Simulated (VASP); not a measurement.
# Al2O3 (P2_1) in VASP: single point with PBEsol

Aim: the single point of Al2O3 with PBEsol.

Everything below comes from runs of VASP 6.6.1. Logs are shortened: lines on timing, memory, paths and dates and some standing lists are left out, and cuts for length are marked.

### 1 The cell of the first run

The structure is monoclinic, space group P2_1 (No. 4). The conventional cell has a = 6.245 Å, b = 4.941 Å, c = 6.363 Å, α = 90.00°, β = 116.82°, γ = 90.00°. Within 2.4 Å of Al (site symmetry 1) lie 4 O at 1.83 to 2.07 Å. Within 2.4 Å of Al (site symmetry 1) lie 4 O at 1.82 to 2.07 Å. O (site symmetry 1) has 2 Al at 1.91 to 1.96 Å within 2.5 Å. O (site symmetry 1) has 3 Al at 1.83 to 2.00 Å within 2.4 Å. Within 2.4 Å of O (site symmetry 1) lie 3 Al at 1.82 to 2.07 Å.

### 2 Single point, PBEsol

Contents of INCAR:

```
SYSTEM = Al2O3
  PREC = Accurate
  ENCUT = 600
  EDIFF = 1E-6
  ISMEAR = 0
  SIGMA = 0.05
  LREAL = .FALSE.
  LASPH = .TRUE.
  NELM = 120
  ALGO = Normal
  ISIF = 2
  LWAVE = .FALSE.
  LCHARG = .FALSE.
  GGA = PS
  NBANDS = 35
  GGA_COMPAT = .FALSE.
```

Contents of KPOINTS:

```
Automatic mesh
0
G
  6 6 6
  0 0 0
```

Contents of POSCAR:

```
Al2O3
1.0
    5.6859530246     -3.3617235280      0.0000000000
    5.4785817374      2.9976626119      0.0000000000
    0.0000000000      0.0000000000      4.9408654884
Al O
4 6
Direct
    0.9926472161      0.6717424886      0.9311962135
    0.3282575114      0.0073527839      0.9311962135
    0.6717424886      0.9926472161      0.4311962135
    0.0073527839      0.3282575114      0.4311962135
    0.7811670664      0.2188329336      0.4913481659
    0.8984411295      0.6588190404      0.5869997035
    0.3411809596      0.1015588705      0.5869997035
    0.6588190404      0.8984411295      0.0869997035
    0.1015588705      0.3411809596      0.0869997035
    0.2188329336      0.7811670664      0.9913481659
```

Potentials or basis: VASP PAW PBE potentials, release 64 (Al, O).

Run with:

```
$ cat potpaw_PBE.64/Al/POTCAR potpaw_PBE.64/O/POTCAR > POTCAR
$ mpirun -np 1 vasp_std > vasp.out
```

OUTCAR:

```text
SYSTEM = Al2O3
   PREC = Accurate
   ENCUT = 600
   EDIFF = 1E-6
   ISMEAR = 0
   LREAL = .FALSE.
   LASPH = .TRUE.
   NELM = 120
   ISIF = 2
   GGA = PS

 ion  position               nearest neighbor table
   1  0.993  0.672  0.931-   6 1.83  10 1.96   9 1.96   8 2.07   3 3.21   3 3.21   4 3.24   4 3.24

   2  0.328  0.007  0.931-   7 1.82  10 1.91   9 2.00   8 2.07   4 3.21   4 3.21   3 3.32   3 3.32

   3  0.672  0.993  0.431-   8 1.82   5 1.91   6 2.00   7 2.07   1 3.21   1 3.21   2 3.32   2 3.32

   4  0.007  0.328  0.431-   9 1.83   5 1.96   6 1.96   7 2.07   2 3.21   2 3.21   1 3.24   1 3.24

   5  0.781  0.219  0.491-   3 1.91   4 1.96
   6  0.898  0.659  0.587-   1 1.83   4 1.96   3 2.00
   7  0.341  0.102  0.587-   2 1.82   4 2.07   3 2.07
   8  0.659  0.898  0.087-   3 1.82   1 2.07   2 2.07
   9  0.102  0.341  0.087-   4 1.83   1 1.96   2 2.00
  10  0.219  0.781  0.991-   2 1.91   1 1.96

  LATTYP: Found a simple monoclinic cell.
 ALAT       =     6.2450651708
 B/A-ratio  =     0.7911631589
 C/A-ratio  =     1.0188470610
 COS(beta)  =    -0.4511587242

  Lattice vectors:

 A1 = (   5.4785817374,   2.9976626119,   0.0000000000)
 A2 = (   0.0000000000,   0.0000000000,   4.9408654884)
 A3 = (   0.2073712872,  -6.3593861399,   0.0000000000)

Analysis of symmetry for initial positions (statically):
=====================================================================
 Subroutine PRICEL returns:
 Original cell was already a primitive cell.

 Routine SETGRP: Setting up the symmetry group for a
 simple monoclinic supercell.

 Subroutine GETGRP returns: Found  2 space group operations
 (whereof  1 operations were pure point group operations)
 out of a pool of  4 trial point group operations.

The static configuration has the point symmetry C_1 .
 The point group associated with its full space group is C_2 .

Analysis of symmetry for dynamics (positions and initial velocities):
=====================================================================
 Subroutine PRICEL returns:
 Original cell was already a primitive cell.

 Routine SETGRP: Setting up the symmetry group for a
 simple monoclinic supercell.

 Subroutine GETGRP returns: Found  2 space group operations
 (whereof  1 operations were pure point group operations)
 out of a pool of  4 trial point group operations.

The dynamic configuration has the point symmetry C_1 .
 The point group associated with its full space group is C_2 .

 Subroutine INISYM returns: Found  2 space group operations
 (whereof  1 operations are pure point group operations),
 and found     1 'primitive' translations

----------------------------------------------------------------------------------------

                                     Primitive cell

  volume of cell :     175.2132

  direct lattice vectors                    reciprocal lattice vectors
     5.685953025 -3.361723528  0.000000000     0.084531575 -0.154491417  0.000000000
     5.478581737  2.997662612  0.000000000     0.094797788  0.160339114  0.000000000
     0.000000000  0.000000000  4.940865488     0.000000000  0.000000000  0.202393690

  length of vectors
     6.605395285  6.245065171  4.940865488     0.176105608  0.186266616  0.202393690

  position of ions in fractional coordinates (direct lattice)
     0.992647216  0.671742489  0.931196214
     0.328257511  0.007352784  0.931196214
     0.671742489  0.992647216  0.431196214
     0.007352784  0.328257511  0.431196214
     0.781167066  0.218832934  0.491348166
     0.898441130  0.658819040  0.586999703
     0.341180960  0.101558870  0.586999703
     0.658819040  0.898441130  0.086999703
     0.101558870  0.341180960  0.086999703
     0.218832934  0.781167066  0.991348166

  ion indices of the primitive-cell ions
   primitive index   ion index
                 1           1
                 2           2
                 3           3
                 4           4
                 5           5
                 6           6
                 7           7
                 8           8
                 9           9
                10          10

----------------------------------------------------------------------------------------

 KPOINTS: Automatic mesh

Automatic generation of k-mesh.
 Grid dimensions read from file:
 generate k-points for:    6    6    6

 Generating k-lattice:

  Cartesian coordinates                     Fractional coordinates (reciprocal lattice)
     0.014088596 -0.025748570  0.000000000     0.166666667  0.000000000  0.000000000
     0.015799631  0.026723186  0.000000000     0.000000000  0.166666667  0.000000000
     0.000000000  0.000000000  0.033732282     0.000000000  0.000000000  0.166666667

  Length of vectors
     0.029350935  0.031044436  0.033732282

  Shift w.r.t. Gamma in fractional coordinates (k-lattice)
     0.000000000  0.000000000  0.000000000

 Subroutine IBZKPT returns following result:
 ===========================================

 Found     80 irreducible k-points:

 Following reciprocal coordinates:
            Coordinates               Weight
  0.000000  0.000000  0.000000      1.000000
  0.166667  0.000000  0.000000      2.000000
  0.333333  0.000000  0.000000      2.000000
  0.500000  0.000000  0.000000      1.000000
  0.000000  0.166667  0.000000      2.000000
  0.166667  0.166667  0.000000      2.000000
[... 16 lines left out ...]
  0.333333  0.000000  0.166667      4.000000
  0.500000  0.000000  0.166667      2.000000
 [... further k-points ...]
   k-points           NKPTS =     80   k-points in BZ     NKDIM =     80   number of bands    NBANDS=     35
   number of dos      NEDOS =    301   number of ions     NIONS =     10
   total plane-waves  NPLWV = 108000
   dimension x,y,z NGX =    54 NGY =   50 NGZ =   40
   dimension x,y,z NGXF=   108 NGYF=  100 NGZF=   80
   ions per type =               4   6
   NGX,Y,Z   is equivalent  to a cutoff of  13.59, 13.31, 13.46 a.u.
   NGXF,Y,Z  is equivalent  to a cutoff of  27.18, 26.62, 26.92 a.u.
 SYSTEM =  Al2O3
   PREC   = accura    normal or accurate (medium, high low for compatibility)
   ISTART =      0    job   : 0-new  1-cont  2-samecut
   ICHARG =      2    charge: 1-file 2-atom 10-const
   ISPIN  =      1    spin polarized calculation?
   LNONCOLLINEAR =      F non collinear calculations
   LSORBIT =      F    spin-orbit coupling
   LASPH  =      T    aspherical Exc in radial PAW
   ENCUT  =  600.0 eV  44.10 Ry    6.64 a.u.  13.19 12.47  9.87*2*pi/ulx,y,z
   NELM   =    120;   NELMIN=  2; NELMDL= -5     # of ELM steps
   EDIFF  = 0.1E-05   stopping-criterion for ELM
   LREAL  =      F    real-space projection
   EDIFFG = 0.1E-04   stopping-criterion for IOM
   NSW    =      0    number of steps for IOM
   IBRION =     -1    ionic relax: 0-MD 1-quasi-New 2-CG
   NFREE  =      0    steps in history (QN), initial steepest desc. (CG)
   ISIF   =      2    stress and relaxation
   ISYM   =      2    0-nonsym 1-usesym 2-fastsym
   POTIM  = 0.5000    time-step for ionic-motion
   TEBEG  =    0.0;   TEEND  =   0.0 temperature during run
   PSTRESS=    0.0 pullay stress
   NELECT =      48.0000    total number of electrons
   NUPDOWN=      -1.0000    fix difference up-down
   EMIN   =  10.00;   EMAX   =-10.00  energy-range for DOS
   EFERMI =   0.00;   METHOD = LEGACY
   ISMEAR =     0;   SIGMA  =   0.05  broadening in eV -4-tet -1-fermi 0-gaus
   EFERMI_NEDOS =   21; number of points for ismear=-14 and -15
   IALGO  =     38    algorithm
   IMIX   =      4    mixing-type and parameters
     AMIX     =   0.40;   BMIX     =  1.00
     AMIX_MAG =   1.60;   BMIX_MAG =  1.00
  volume/ion in A,a.u.               =      17.52       118.24
  Fermi-wavevector in a.u.,A,eV,Ry     =   1.063244  2.009240 15.381222  1.130488
  Thomas-Fermi vector in A             =   2.198722
   LORBIT       =      0    0 simple, 1 ext, 2 COOP (PROOUT), +10 PAW based schemes
   GGA     = PS    functional components
   LHFCALC =     F    Hartree Fock is set to
   AEXX    =    0.0000 exact exchange contribution
   IVDW    =     0    specifies the selected vdW correction
   LEPSILON=     F    determine dielectric tensor
   LRPA    =     F    only Hartree local field effects (RPA)
 non-spin polarized calculation
 Gauss-broadening in eV      SIGMA  =   0.05
  energy-cutoff  :      600.00
  volume of cell :      175.21
 maximum number of plane-waves:      5888
 NGX is ok and might be reduce to    54
   NGX = 27   NGY = 25   NGZ = 19

 number of electron      47.9999993 magnetization

 Free energy of the ion-electron system (eV)
  ---------------------------------------------------
  ext. energy  EPLUGINS =         0.00000000
  ---------------------------------------------------
  free energy    TOTEN  =       -72.02543907 eV

  energy without entropy =      -72.02543907  energy(sigma->0) =      -72.02543907

 E-fermi :   0.5298     XC(G=0):  -8.0862

 val. band max:        0.2989017698   @ k =  -0.1667   0.1667   0.3333
 cond. band min:       2.0419858684   @ k =   0.0000   0.0000   0.0000
 fundamental gap:      1.7430840987
 Fermi energy:         0.5298357956

 k-point     1 :       0.0000    0.0000    0.0000
  band No.  band energies     occupation
      1     -17.9426      2.00000
      2     -17.3392      2.00000
      3     -17.0642      2.00000
      4     -16.8633      2.00000
      5     -14.9584      2.00000
      6     -14.9168      2.00000
[... 27 lines left out ...]
     34       8.7163      0.00000
     35       9.1540      0.00000

 k-point     2 :       0.1667    0.0000    0.0000
  band No.  band energies     occupation
      1     -17.9186      2.00000
      2     -17.3863      2.00000
      3     -17.0551      2.00000
      4     -16.8507      2.00000
      5     -14.9601      2.00000
      6     -14.9177      2.00000
[... 27 lines left out ...]
     34       8.7382      0.00000
     35       9.2012      0.00000

 k-point     3 :       0.3333    0.0000    0.0000
  band No.  band energies     occupation
      1     -17.8580      2.00000
      2     -17.4848      2.00000
      3     -17.0424      2.00000
      4     -16.8284      2.00000
      5     -14.9634      2.00000
      6     -14.9197      2.00000
[... 27 lines left out ...]
     34       8.8946      0.00000
     35       9.1354      0.00000

 k-point     4 :       0.5000    0.0000    0.0000
  band No.  band energies     occupation
      1     -17.8147      2.00000
      2     -17.5445      2.00000
      3     -17.0376      2.00000
      4     -16.8184      2.00000
      5     -14.9650      2.00000
      6     -14.9207      2.00000
[... 27 lines left out ...]
     34       8.9079      0.00000
     35       9.3487      0.00000

 k-point     5 :       0.0000    0.1667    0.0000
  band No.  band energies     occupation
      1     -17.9169      2.00000
      2     -17.3870      2.00000
      3     -17.0554      2.00000
      4     -16.8507      2.00000
      5     -14.9612      2.00000
      6     -14.9191      2.00000
[... 638 lines left out ...]
 k-point    22 :       0.1667    0.0000    0.1667
  band No.  band energies     occupation
      1     -17.8679      2.00000
      2     -17.3833      2.00000
      3     -17.0713      2.00000
      4     -16.8967      2.00000
      5     -14.9566      2.00000
      6     -14.9199      2.00000
[... 27 lines left out ...]
     34       8.5844      0.00000
     35       8.9125      0.00000

 k-point    23 :       0.3333    0.0000    0.1667
  band No.  band energies     occupation
      1     -17.8118      2.00000
      2     -17.4632      2.00000
      3     -17.0758      2.00000
      4     -16.8717      2.00000
      5     -14.9600      2.00000
      6     -14.9222      2.00000
[... 27 lines left out ...]
     34       8.6654      0.00000
     35       8.9462      0.00000

 k-point    24 :       0.5000    0.0000    0.1667
  band No.  band energies     occupation
      1     -17.7726      2.00000
      2     -17.5137      2.00000
      3     -17.0763      2.00000
      4     -16.8615      2.00000
      5     -14.9616      2.00000
      6     -14.9234      2.00000
[... 27 lines left out ...]
     34       8.7094      0.00000
     35       9.1183      0.00000

 [... further k-points ...]

------------------------ aborting loop because EDIFF is reached ----------------------------------------

  FORCE on cell =-STRESS in cart. coord.  units (eV):
  Direction    XX          YY          ZZ          XY          YZ          ZX
  --------------------------------------------------------------------------------------
  -------------------------------------------------------------------------------------
  Total      -40.4253896    -25.1925375    -10.9401116      3.1519331      0.0000000      0.0000000
  in kB     -369.6561861   -230.3645655   -100.0381189     28.8217771      0.0000000      0.0000000
  external PRESSURE =    -233.3529568 kB  Pullay stress =       0.0000000 kB

 VOLUME and BASIS-vectors are now :
 -----------------------------------------------------------------------------
  energy-cutoff  :      600.00
  volume of cell :      175.21
      direct lattice vectors                 reciprocal lattice vectors
     5.685953025 -3.361723528  0.000000000     0.084531575 -0.154491417  0.000000000
     5.478581737  2.997662612  0.000000000     0.094797788  0.160339114  0.000000000
     0.000000000  0.000000000  4.940865488     0.000000000  0.000000000  0.202393690

 POSITION                                       TOTAL-FORCE (eV/Angst)
 -----------------------------------------------------------------------------------
      9.32434     -1.32335      4.60092         1.557141     -0.119675      0.656128
      1.90674     -1.08147      4.60092        -1.419558     -0.265959      0.627776
      9.25780      0.71741      2.13048         1.419558      0.265959      0.627776
      1.84019      0.95929      2.13048        -1.557141      0.119675      0.656128
      5.64057     -1.97008      2.42769         0.179141     -1.262050     -0.727496
      8.71789     -1.04539      2.90029        -0.337795     -0.012030     -0.258515
      2.49634     -0.84252      2.90029         0.322773      0.051290     -0.297892
      8.66820      0.47846      0.42985        -0.322773     -0.051290     -0.297892
      2.44665      0.68133      0.42985         0.337795      0.012030     -0.258515
      5.52396      1.60602      4.89812        -0.179141      1.262050     -0.727496
 -----------------------------------------------------------------------------------
    total drift:                                0.000000      0.000000      0.000487

  FREE ENERGIE OF THE ION-ELECTRON SYSTEM (eV)
  ---------------------------------------------------
  free  energy   TOTEN  =       -72.0254390732 eV

  energy  without entropy=      -72.0254390732  energy(sigma->0) =      -72.02543907
```

It took 27 min on 1 thread of Intel Xeon 8259CL, shared host; peak memory 0.6 GiB.

Results:

```
Free energy            : -72.0254 eV
Pressure               : -23.3 GPa
Largest force          : 1.694 eV/Å
Band gap on the k mesh : 1.74 eV (least direct gap 1.75 eV)
```

Forces in eV/Å, atoms in the order of the input:
```
Al   1.557 -0.120  0.656
Al  -1.420 -0.266  0.628
Al   1.420  0.266  0.628
Al  -1.557  0.120  0.656
O    0.179 -1.262 -0.727
O   -0.338 -0.012 -0.259
O    0.323  0.051 -0.298
O   -0.323 -0.051 -0.298
O    0.338  0.012 -0.259
O   -0.179  1.262 -0.727
```

Caveat: the stress differs along the axes, from -37 to -10 GPa; the PAW data sets were made with another functional, which shifts forces and pressure a little.
